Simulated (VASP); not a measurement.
Here is a VASP 6.6.1 calculation.

File INCAR:

```
PREC     = Accurate       # precision mode
ENCUT    = 500            # plane-wave cutoff, eV
EDIFF    = 1E-6           # SCF threshold, eV
ISMEAR   = -1             # smearing method
SIGMA    = 0.08           # smearing width, eV
LREAL    = F              # projectors in reciprocal space
LASPH    = T              # aspherical terms in the spheres
NELM     = 120            # most SCF steps
ALGO     = Normal         # electronic algorithm
ISIF     = 2              # what is computed and relaxed
LWAVE    = F              # write WAVECAR
LCHARG   = F              # write CHGCAR
GGA      = PS             # functional
NBANDS   = 10             # bands
GGA_COMPAT= F
```

The input KPOINTS:

```
Automatic mesh
0
Gamma
  10 10 10
```

POSCAR

```
K
1.0
    3.9070485740      0.0000000000      0.0000000000
    0.0000000000      3.9070485740      0.0000000000
    0.0000000000      0.0000000000      3.9070485740
K
1
Direct
    0.0000000000      0.0000000000      0.0000000000
```

Potentials or basis: VASP PAW PBE potentials, release 64 (K_sv).

The run is started by

```bash
$ cat potpaw_PBE.64/K_sv/POTCAR > POTCAR
$ mpirun -np 1 vasp_std > vasp.out
```

(1) Predict the band gap on the k mesh.

(2) Estimate the pressure.

## Answers

(1) zero (an odd number of electrons rules out a gap without spin polarisation).

(2) 1.1 GPa.

Caveat: the PAW data sets were made with another functional, which shifts forces and pressure a little.

Run time: the PBEsol single point behind this took 19 s of wall time on one MPI rank of Intel Xeon 8481C. The host was shared with other jobs, which can slow a run.
